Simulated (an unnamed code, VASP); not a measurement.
# Cd: VASP beside the unnamed code

INCAR

```
PREC = Accurate
ENCUT = 520
EDIFF = 1E-6
ISMEAR = -1
SIGMA = 0.1
LREAL = F
LASPH = T
NELM = 100
ALGO = Normal
ISIF = 2
LWAVE = F
LCHARG = F
NBANDS = 12
```

File KPOINTS:

```
Automatic mesh
0
Gamma
  14 14 14
```

The input POSCAR:

```
Cd
1.0
   -1.7637777418      1.7637777418      1.7637777418
    1.7637777418     -1.7637777418      1.7637777418
    1.7637777418      1.7637777418     -1.7637777418
Cd
1
Direct
    0.0000000000      0.0000000000      0.0000000000
```

Input for the unnamed code:

```yaml
crystal:
  lattice:
    - [-1.7637777418, 1.7637777418, 1.7637777418]
    - [1.7637777418, -1.7637777418, 1.7637777418]
    - [1.7637777418, 1.7637777418, -1.7637777418]
  atoms:
    - { symbol: Cd, position: [0.0, 0.0, 0.0] }
hamiltonian:
  xc: lda
  pseudopotentials:
    kind: paw
    paw:
      Cd: "pseudopotentials/Cd.paw"
basis:
  ecutwfc: 420
  fft_grid_basis: typed
kpoints:
  mp_grid: { grid: [14, 14, 14], shift: [0, 0, 0] }
magnetization:
  spin_polarized: false
scf:
  occupations: { method: fermi_dirac, width: 0.1 }
  lower_state_search: "off"
output:
  stress: true
  write_density: true
  write_potential: true
  elf: true
  volumetric_format: npy
```

Alike in both runs: task single point; functional LDA; k mesh 14 × 14 × 14; occupations fermi-dirac, width 0.1 eV; no spin polarisation.

|  | VASP | unnamed code |
| --- | --- | --- |
| version | VASP 6.6.1 | unnamed code |
| potentials or method | VASP PAW LDA potentials, release 64 (Cd), cutoff 520 eV | plane waves (420 eV) with PAW, scalar-relativistic |
| valence electrons in the cell | 12 | 20 |

|  | VASP | unnamed code | unnamed code less VASP |
| --- | --- | --- | --- |
| pressure (GPa) | -3.6 | -3.9 | -0.36 |

LDA's correlation is that of Perdew and Zunger in VASP and of Perdew and Wang (1992) in the unnamed code. VASP's potentials hold 12 valence electrons a cell and the unnamed code's 20, so a difference there can come from the potentials and not from the codes.

Time and hardware:

|  | VASP | unnamed code |
| --- | --- | --- |
| wall time | not given | 1.4 s |
| run on | 1 core | 2 threads |
| processor | Intel Xeon 6975P-C (Granite Rapids) | AMD EPYC 7R13 (Zen 3) |
| launch command | `mpirun -np 1 vasp_std > vasp.out` | not recorded |

Each time is that of a single run on a host shared with other jobs, which can slow it. A time includes anything else that the run computed. The unnamed code was a development build.
